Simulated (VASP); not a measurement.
# HfO2 (Fm-3m) in VASP: single point with HSE06

Aim: the single point of HfO2 with HSE06.

All numbers are computed with VASP 6.6.1; they aren't measurements. Logs are shortened: lines on timing, memory, paths and dates and some standing lists are left out, and cuts for length are marked.

### 1 The cell of the first run

Symmetry: Fm-3m, No. 225, cubic system. Conventional cell: a = 4.907 Å, b = 4.907 Å, c = 4.907 Å, α = 90.00°, β = 90.00°, γ = 90.00°. Within 2.8 Å of Hf (site symmetry m-3m) lie 8 O at 2.12 Å. O (site symmetry -43m) has 4 Hf at 2.12 Å and 6 O at 2.45 Å within 2.8 Å.

### 2 Single point, HSE06 (strain -3.0%)

POSCAR reads:

```
HfO2
1.0
    0.0000000000      2.4533068497      2.4533068497
    2.4533068497      0.0000000000      2.4533068497
    2.4533068497      2.4533068497      0.0000000000
Hf O
1 2
Direct
    0.0000000000      0.0000000000      0.0000000000
    0.2500000000      0.2500000000      0.2500000000
    0.7500000000      0.7500000000      0.7500000000
```

INCAR.step1 reads:

```
ALGO     = Normal         # electronic algorithm
EDIFF    = 1E-5           # SCF threshold, eV
ENCUT    = 520            # plane-wave cutoff, eV
GGA      = PE             # functional
ISIF     = 2              # what is computed and relaxed
ISMEAR   = 0              # smearing method
LASPH    = T              # aspherical terms in the spheres
LCHARG   = F              # write CHGCAR
LREAL    = F              # projectors in reciprocal space
LWAVE    = T              # write WAVECAR
NBANDS   = 18             # bands
NELM     = 80             # most SCF steps
PREC     = Accurate       # precision mode
SIGMA    = 0.01           # smearing width, eV
```

INCAR.step2 reads:

```
ALGO     = Normal         # electronic algorithm
EDIFF    = 1E-6           # SCF threshold, eV
ENCUT    = 520            # plane-wave cutoff, eV
GGA      = PE             # functional
HFSCREEN = 0.2079         # screening, 1/A
ISIF     = 2              # what is computed and relaxed
ISMEAR   = 0              # smearing method
ISTART   = 1            
LASPH    = T              # aspherical terms in the spheres
LCHARG   = F              # write CHGCAR
LHFCALC  = T              # exact exchange
LREAL    = F              # projectors in reciprocal space
LWAVE    = F              # write WAVECAR
NBANDS   = 18             # bands
NELM     = 80             # most SCF steps
PREC     = Accurate       # precision mode
PRECFOCK = Normal       
SIGMA    = 0.01           # smearing width, eV
```

KPOINTS reads:

```
k-points
0
Gamma
  6 6 6
```

Potentials or basis: VASP PAW PBE potentials, release 64 (Hf_pv, O).

The run is started by

```console
cat potpaw_PBE.64/Hf_pv/POTCAR potpaw_PBE.64/O/POTCAR > POTCAR
cp INCAR.step1 INCAR
mpirun -np 1 vasp_std > vasp.out
cp INCAR.step2 INCAR
mpirun -np 1 vasp_std > vasp.out
```

OUTCAR:

```text
EDIFF = 1E-6
   ENCUT = 520
   GGA = PE
   HFSCREEN = 0.2079
   ISIF = 2
   ISMEAR = 0
   ISTART = 1
   LASPH = T
   LHFCALC = T
   LREAL = F
   NELM = 80
   PREC = Accurate
   PRECFOCK = Normal

 ion  position               nearest neighbor table
   1  0.000  0.000  0.000-   3 2.12   3 2.12   3 2.12   2 2.12   3 2.12   2 2.12   2 2.12   2 2.12

   2  0.250  0.250  0.250-   1 2.12   1 2.12   1 2.12   1 2.12
   3  0.750  0.750  0.750-   1 2.12   1 2.12   1 2.12   1 2.12

  LATTYP: Found a face centered cubic cell.
 ALAT       =     4.9066136994

  Lattice vectors:

 A1 = (   0.0000000000,   2.4533068497,   2.4533068497)
 A2 = (   2.4533068497,   0.0000000000,   2.4533068497)
 A3 = (   2.4533068497,   2.4533068497,   0.0000000000)

Analysis of symmetry for initial positions (statically):
=====================================================================
 Subroutine PRICEL returns:
 Original cell was already a primitive cell.

 Routine SETGRP: Setting up the symmetry group for a
 face centered cubic supercell.

 Subroutine GETGRP returns: Found 48 space group operations
 (whereof 48 operations were pure point group operations)
 out of a pool of 48 trial point group operations.

The static configuration has the point symmetry O_h .

Analysis of symmetry for dynamics (positions and initial velocities):
=====================================================================
 Subroutine PRICEL returns:
 Original cell was already a primitive cell.

 Routine SETGRP: Setting up the symmetry group for a
 face centered cubic supercell.

 Subroutine GETGRP returns: Found 48 space group operations
 (whereof 48 operations were pure point group operations)
 out of a pool of 48 trial point group operations.

The dynamic configuration has the point symmetry O_h .

 Subroutine INISYM returns: Found 48 space group operations
 (whereof 48 operations are pure point group operations),
 and found     1 'primitive' translations

----------------------------------------------------------------------------------------

                                     Primitive cell

  volume of cell :      29.5315

  direct lattice vectors                    reciprocal lattice vectors
     0.000000000  2.453306850  2.453306850    -0.203806548  0.203806548  0.203806548
     2.453306850  0.000000000  2.453306850     0.203806548 -0.203806548  0.203806548
     2.453306850  2.453306850  0.000000000     0.203806548  0.203806548 -0.203806548

  length of vectors
     3.469499820  3.469499820  3.469499820     0.353003296  0.353003296  0.353003296

  position of ions in fractional coordinates (direct lattice)
     0.000000000  0.000000000  0.000000000
     0.250000000  0.250000000  0.250000000
     0.750000000  0.750000000  0.750000000

  ion indices of the primitive-cell ions
   primitive index   ion index
                 1           1
                 2           2
                 3           3

----------------------------------------------------------------------------------------

 KPOINTS: k-points

Automatic generation of k-mesh.
 Grid dimensions read from file:
 generate k-points for:    6    6    6

 Generating k-lattice:

  Cartesian coordinates                     Fractional coordinates (reciprocal lattice)
    -0.033967758  0.033967758  0.033967758     0.166666667  0.000000000  0.000000000
     0.033967758 -0.033967758  0.033967758     0.000000000  0.166666667  0.000000000
     0.033967758  0.033967758 -0.033967758     0.000000000  0.000000000  0.166666667

  Length of vectors
     0.058833883  0.058833883  0.058833883

  Shift w.r.t. Gamma in fractional coordinates (k-lattice)
     0.000000000  0.000000000  0.000000000

 Subroutine IBZKPT returns following result:
 ===========================================

 Found     16 irreducible k-points:

 Following reciprocal coordinates:
            Coordinates               Weight
  0.000000  0.000000  0.000000      1.000000
  0.166667  0.000000  0.000000      8.000000
  0.333333  0.000000  0.000000      8.000000
  0.500000  0.000000  0.000000      4.000000
  0.166667  0.166667  0.000000      6.000000
  0.333333  0.166667  0.000000     24.000000
[... 8 lines left out ...]
 -0.333333  0.333333  0.166667     24.000000
 -0.333333  0.500000  0.166667     12.000000
   k-points           NKPTS =     16   k-points in BZ     NKDIM =    216   number of bands    NBANDS=     18
   number of dos      NEDOS =    301   number of ions     NIONS =      3
   total plane-waves  NPLWV =  21952
   dimension x,y,z NGX =    28 NGY =   28 NGZ =   28
   dimension x,y,z NGXF=    56 NGYF=   56 NGZF=   56
   ions per type =               1   2
   NGX,Y,Z   is equivalent  to a cutoff of  13.42, 13.42, 13.42 a.u.
   NGXF,Y,Z  is equivalent  to a cutoff of  26.83, 26.83, 26.83 a.u.
 SYSTEM =  unknown system
   PREC   = accura    normal or accurate (medium, high low for compatibility)
   ISTART =      1    job   : 0-new  1-cont  2-samecut
   ICHARG =      0    charge: 1-file 2-atom 10-const
   ISPIN  =      1    spin polarized calculation?
   LNONCOLLINEAR =      F non collinear calculations
   LSORBIT =      F    spin-orbit coupling
   LASPH  =      T    aspherical Exc in radial PAW
   ENCUT  =  520.0 eV  38.22 Ry    6.18 a.u.   6.45  6.45  6.45*2*pi/ulx,y,z
   NELM   =     80;   NELMIN=  2; NELMDL=  0     # of ELM steps
   EDIFF  = 0.1E-05   stopping-criterion for ELM
   LREAL  =      F    real-space projection
   EDIFFG = 0.1E-04   stopping-criterion for IOM
   NSW    =      0    number of steps for IOM
   IBRION =     -1    ionic relax: 0-MD 1-quasi-New 2-CG
   NFREE  =      0    steps in history (QN), initial steepest desc. (CG)
   ISIF   =      2    stress and relaxation
   ISYM   =      3    0-nonsym 1-usesym 2-fastsym
   POTIM  = 0.5000    time-step for ionic-motion
   TEBEG  =    0.0;   TEEND  =   0.0 temperature during run
   PSTRESS=    0.0 pullay stress
   NELECT =      22.0000    total number of electrons
   NUPDOWN=      -1.0000    fix difference up-down
   EMIN   =  10.00;   EMAX   =-10.00  energy-range for DOS
   EFERMI =   0.00;   METHOD = LEGACY
   ISMEAR =     0;   SIGMA  =   0.01  broadening in eV -4-tet -1-fermi 0-gaus
   EFERMI_NEDOS =   21; number of points for ismear=-14 and -15
   IALGO  =     38    algorithm
   IMIX   =      1    mixing-type and parameters
     AMIX     =   0.40;   BMIX     =  1.00
     AMIX_MAG =   1.60;   BMIX_MAG =  1.00
  volume/ion in A,a.u.               =       9.84        66.43
  Fermi-wavevector in a.u.,A,eV,Ry     =   1.484068  2.804482 29.966265  2.202458
  Thomas-Fermi vector in A             =   2.597651
   LORBIT       =      0    0 simple, 1 ext, 2 COOP (PROOUT), +10 PAW based schemes
   GGA     = PE    functional components
   LHFCALC =     T    Hartree Fock is set to
   PRECFOCK=normal    Normal, Fast or Accurate (Low or Medium for compatibility)
   ENCUT4O =  -1.0   cutoff for four orbital integrals eV
   NKREDX  =     1    reduce k-point grid by
   NKREDY  =     1    reduce k-point grid by
   NKREDZ  =     1    reduce k-point grid by
   AEXX    =    0.2500 exact exchange contribution
   HFSCREEN=    0.2079 screening length (either q_TF or 0.3 A-1)
   HFSCREENC=   0.2079 screening length for correlation (either q_TF or 0.3 A-1)
   ENCUTFOCK=  -1.0 apply spherical cutoff to Coloumb kernel
   IVDW    =     0    specifies the selected vdW correction
   LEPSILON=     F    determine dielectric tensor
   LRPA    =     F    only Hartree local field effects (RPA)
 non-spin polarized calculation
 Gauss-broadening in eV      SIGMA  =   0.01
  energy-cutoff  :      520.00
  volume of cell :       29.53
 maximum number of plane-waves:       821
 NGX is ok and might be reduce to    28
  NGX = 20; NGY = 20; NGZ = 20

 number of electron      22.0000010 magnetization

 Free energy of the ion-electron system (eV)
  ---------------------------------------------------
  ext. energy  EPLUGINS =         0.00000000
  ---------------------------------------------------
  free energy    TOTEN  =       -36.11720410 eV

  energy without entropy =      -36.11720410  energy(sigma->0) =      -36.11720410

 E-fermi :   4.1283     XC(G=0): -10.1155

 val. band max:        4.0787288546   @ k =   0.5000   0.5000   0.0000
 cond. band min:       9.7241782276   @ k =   0.5000   0.5000   0.0000
 fundamental gap:      5.6454493730
 Fermi energy:         4.1283179777

 k-point     1 :       0.0000    0.0000    0.0000
  band No.  band energies     occupation
      1     -26.6330      2.00000
      2     -26.6330      2.00000
      3     -26.6330      2.00000
      4     -17.0291      2.00000
      5     -13.2941      2.00000
      6      -2.3811      2.00000
[... 10 lines left out ...]
     17      17.8394      0.00000
     18      20.3170      0.00000

 k-point     2 :       0.1667    0.0000    0.0000
  band No.  band energies     occupation
      1     -26.8557      2.00000
      2     -26.6560      2.00000
      3     -26.6560      2.00000
      4     -16.5305      2.00000
      5     -13.6622      2.00000
      6      -2.0633      2.00000
[... 10 lines left out ...]
     17      17.2294      0.00000
     18      20.3216      0.00000

 k-point     3 :       0.3333    0.0000    0.0000
  band No.  band energies     occupation
      1     -27.2566      2.00000
      2     -26.7018      2.00000
      3     -26.7018      2.00000
      4     -15.7306      2.00000
      5     -14.0327      2.00000
      6      -1.4222      2.00000
[... 10 lines left out ...]
     17      16.5840      0.00000
     18      19.5280      0.00000

 k-point     4 :       0.5000    0.0000    0.0000
  band No.  band energies     occupation
      1     -27.4391      2.00000
      2     -26.7246      2.00000
      3     -26.7246      2.00000
      4     -15.5886      2.00000
      5     -13.8786      2.00000
      6      -1.1239      2.00000
[... 207 lines left out ...]
      4     -14.8329      2.00000
      5     -14.5177      2.00000
      6      -1.7806      2.00000
[... 10 lines left out ...]
     17      17.8308      0.00000
     18      20.3166      0.00000

 k-point    15 :      -0.3333    0.3333    0.1667
  band No.  band energies     occupation
      1     -27.2664      2.00000
      2     -27.0760      2.00000
      3     -26.8116      2.00000
      4     -14.7597      2.00000
      5     -14.3324      2.00000
      6      -1.7438      2.00000
[... 10 lines left out ...]
     17      18.4601      0.00000
     18      20.3166      0.00000

 k-point    16 :      -0.3333    0.5000    0.1667
  band No.  band energies     occupation
      1     -27.3393      2.00000
      2     -27.0259      2.00000
      3     -26.8622      2.00000
      4     -14.7227      2.00000
      5     -14.2398      2.00000
      6      -2.8239      2.00000
[... 10 lines left out ...]
     17      19.8167      0.00000
     18      20.3167      0.00000

------------------------ aborting loop because EDIFF is reached ----------------------------------------

  FORCE on cell =-STRESS in cart. coord.  units (eV):
  Direction    XX          YY          ZZ          XY          YZ          ZX
  --------------------------------------------------------------------------------------
  -------------------------------------------------------------------------------------
  Total        4.2928844      4.2928844      4.2928844      0.0000000      0.0000000     -0.0000000
  in kB      232.9025113    232.9025113    232.9025113      0.0000000      0.0000000     -0.0000000
  external PRESSURE =     232.9025113 kB  Pullay stress =       0.0000000 kB

 VOLUME and BASIS-vectors are now :
 -----------------------------------------------------------------------------
  energy-cutoff  :      520.00
  volume of cell :       29.53
      direct lattice vectors                 reciprocal lattice vectors
     0.000000000  2.453306850  2.453306850    -0.203806548  0.203806548  0.203806548
     2.453306850  0.000000000  2.453306850     0.203806548 -0.203806548  0.203806548
     2.453306850  2.453306850  0.000000000     0.203806548  0.203806548 -0.203806548

 POSITION                                       TOTAL-FORCE (eV/Angst)
 -----------------------------------------------------------------------------------
      0.00000      0.00000      0.00000        -0.000000      0.000000      0.000000
      1.22665      1.22665      1.22665        -0.000000      0.000000      0.000000
      3.67996      3.67996      3.67996         0.000000     -0.000000     -0.000000
 -----------------------------------------------------------------------------------
    total drift:                               -0.000000     -0.000000     -0.000000

  FREE ENERGIE OF THE ION-ELECTRON SYSTEM (eV)
  ---------------------------------------------------
  free  energy   TOTEN  =       -36.1172041046 eV

  energy  without entropy=      -36.1172041046  energy(sigma->0) =      -36.11720410
```

Wall time 39 min (1 thread of Intel Xeon Platinum 8559C (Emerald Rapids), shared host); peak memory 0.27 GiB.

What came out:

- Free energy: -36.1172 eV
- Pressure: 23.3 GPa
- Band gap on the k mesh: 5.65 eV

Caveat: the cell differs from its parent crystal (strain -3.0%); the cell stands under pressure; the PAW data sets were made with another functional, which shifts forces and pressure a little; spin-orbit coupling is left out, which moves the levels of the heavy elements. A k mesh can miss the band edges.
